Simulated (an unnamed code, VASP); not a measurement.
## Si5C: VASP beside the unnamed code

INCAR

```
SYSTEM = Si5C
PREC     = Accurate       ! precision mode
ENCUT    = 520            ! plane-wave cutoff, eV
EDIFF    = 1E-6           ! SCF threshold, eV
ISMEAR   = 0              ! smearing method
SIGMA    = 0.1            ! smearing width, eV
LREAL    = .FALSE.        ! projectors in reciprocal space
LASPH    = .TRUE.         ! aspherical terms in the spheres
NELM     = 60             ! most SCF steps
ALGO     = Normal         ! electronic algorithm
ISIF     = 2              ! what is computed and relaxed
LWAVE    = .FALSE.        ! write WAVECAR
LCHARG   = .TRUE.         ! write CHGCAR
GGA      = PE             ! functional
LELF     = .TRUE.         ! ELF
LVHAR    = .TRUE.       
NBANDS   = 21             ! bands
```

The input KPOINTS:

```
regular mesh
0
G
  6 6 4
  0 0 0
```

The input POSCAR:

```
Si5C
1.0
    4.5735619000      0.0000000000      0.0000000000
   -2.2867809500      3.9608207900      0.0000000000
    0.0000000000      0.0000000000      4.9016828800
Si C
5 1
Direct
    0.6666666700      0.0000000000      0.0000000000
    0.3333333300      0.3333333300      0.0000000000
    0.0000000000      0.6666666700      0.0000000000
    0.6666666700      0.3333333300      0.5000000000
    0.3333333300      0.6666666700      0.5000000000
    0.0000000000      0.0000000000      0.5000000000
```

Input for the unnamed code:

```yaml
crystal:
  lattice:
    - [4.5735619, 0.0, 0.0]
    - [-2.28678095, 3.96082079, 0.0]
    - [0.0, 0.0, 4.90168288]
  atoms:
    - { symbol: Si, position: [0.66666667, 0.0, 0.0] }
    - { symbol: Si, position: [0.33333333, 0.33333333, 0.0] }
    - { symbol: Si, position: [0.0, 0.66666667, 0.0] }
    - { symbol: Si, position: [0.66666667, 0.33333333, 0.5] }
    - { symbol: Si, position: [0.33333333, 0.66666667, 0.5] }
    - { symbol: C, position: [0.0, 0.0, 0.5] }
basis:
  ecutwfc: 420
kpoints:
  mp_grid: { grid: [6, 6, 4] }
hamiltonian:
  xc: pbe
scf:
  occupations: { method: gaussian, width: 0.1 }
  lower_state_search: "off"
output:
  forces: true
  stress: true
  eigenvalues: true
```

Alike in both runs: task single point; functional PBE; k mesh 6 × 6 × 4; occupations gaussian, width 0.1 eV; no spin polarisation.

|  | VASP | unnamed code |
| --- | --- | --- |
| version | VASP 6.6.1 | unnamed code |
| potentials or method | VASP PAW PBE potentials, release 64 (Si, C) | scalar-relativistic, plane waves, PAW |
| plane-wave cutoff (eV) | 520 | 420 |
| valence electrons in the cell | 24 | 24 |

The unnamed code gave:

- gap on the k mesh at the Fermi level (eV): none
- pressure (GPa): -9.8
- traceless stress, the component that is largest in VASP (GPa): -0.32
- rms of the force components (eV/Å): 0.041

Problem. Which values does VASP return?

Solution. gap on the k mesh at the Fermi level (eV): none; pressure (GPa): -9.8; traceless stress, the component that is largest in VASP (GPa): -0.30; rms of the force components (eV/Å): 0.041.

Atom by atom the forces differ by 0.000 eV/Å (rms over components). A gap of «none» marks a metal or a gap that the smearing closes.

Cost of the runs:

- unnamed code: 5.7 s of wall time on 1 thread of an Intel Xeon at 2.5 GHz (Skylake/Cascade Lake), started by `dft run input.yaml --threads 1 --pin off --max-ram 2560MiB --backend cpu --events-out ev --progress --plain --runs-dir out`.

Each run was timed once on a host shared with other jobs, which can slow it. A time includes anything else that the run computed. The unnamed code was a development build.
